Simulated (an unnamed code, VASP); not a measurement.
# Fe in VASP and in the unnamed code

```
Fe
1.0
     1.70008   -1.72624    0.00000
     1.70008    1.72624    0.00000
     0.00000    0.00000    3.70970
Fe
2
Direct
  0.50000 0.50000 0.50000
  0.00000 0.00000 0.00000
```

Alike in both runs: task single point; functional LDA; k mesh 12 × 12 × 8; occupations fermi-dirac, width 0.08 eV; collinear spin.

|  | VASP | unnamed code |
| --- | --- | --- |
| version | VASP 6.6.1 | unnamed code |
| potentials or method | VASP PAW LDA potentials, release 64 (Fe_sv) | PAW with the unnamed code's default frozen-core files, scalar-relativistic |
| plane-wave cutoff (eV) | 690 | 420 |
| valence electrons in the cell | 32 | 32 |

|  | VASP | unnamed code | unnamed code less VASP |
| --- | --- | --- | --- |
| pressure (GPa) | -24.9 | -22.5 | +2.39 |
| traceless stress, the component that is largest in VASP (GPa) | -4.80 | -3.74 | +1.059 |
| net moment per atom (μB) | 0.00 | 0.00 | 0.000 |
| size of the moment on the site where the two differ most (μB) | 1.24 | 1.38 | +0.137 |

LDA's correlation is that of Perdew and Zunger in VASP and of Perdew and Wang (1992) in the unnamed code. Site moments also hang on the region over which each program counts them.

Run times:

|  | VASP | unnamed code |
| --- | --- | --- |
| wall time | not given | 8.9 s |
| run on | 1 core | 2 threads |
| processor | Intel Xeon Platinum 8488C (Sapphire Rapids) | Arm Neoverse V1 |
| launch command | `mpirun -np 1 vasp_std > vasp.out` | `dft run input.yaml --threads 2 --pin off --max-ram 5120MiB --backend cpu --events-out ev --progress --plain --runs-dir out` |

Each time is that of a single run on a host shared with other jobs, which can slow it. A run may also have computed things that aren't shown. The unnamed code was a development build. These times show the scale of the cost.
